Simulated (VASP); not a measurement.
A run of VASP 6.6.1 is set up as follows.

The input INCAR:

```
SYSTEM = HgTe
PREC = Accurate
ENCUT = 500
EDIFF = 1E-6
ISMEAR = 0
SIGMA = 0.01
LREAL = .False.
LASPH = .True.
NELM = 120
ALGO = Normal
ISIF = 2
LWAVE = .False.
LCHARG = .True.
GGA = PS
LELF = .True.
LVHAR = .True.
NBANDS = 36
GGA_COMPAT = .False.
```

File KPOINTS:

```
Automatic mesh
0
Gamma
  5 5 2
  0 0 0
```

File POSCAR:

```
HgTe
1.0
    4.6629260000      0.0000000000      0.0000000000
   -2.3314630000      4.0382120000      0.0000000000
    0.0000000000      0.0000000000     10.4080030000
Hg Te
3 3
Direct
    0.6883190000      0.6883190000      0.0000000000
    0.3116810000      0.0000000000      0.6666666667
    0.0000000000      0.3116810000      0.3333333333
    0.5137170000      0.5137170000      0.5000000000
    0.4862830000      0.0000000000      0.1666666667
    0.0000000000      0.4862830000      0.8333333333
```

Potentials or basis: VASP PAW PBE potentials, release 64 (Hg, Te).

Command:

```console
$ cat potpaw_PBE.64/Hg/POTCAR potpaw_PBE.64/Te/POTCAR > POTCAR
$ mpirun -np 1 vasp_std > vasp.out
```

Problem. What does it give for the largest force?

Solution. 0.037 eV/Å.

Problem. Predict the pressure.

Solution. -1.5 GPa.

Stress tensor (GPa, compression positive):
```
-1.41  0.00  0.00
 0.00 -1.41  0.00
 0.00  0.00 -1.66
```

Caveat: the PAW data sets were made with another functional, which shifts forces and pressure a little.

Time and hardware: the PBEsol single point behind this (6 atoms in its input) took 70 s of wall time on one MPI rank of Intel Xeon (Emerald Rapids). The host was shared with other jobs.
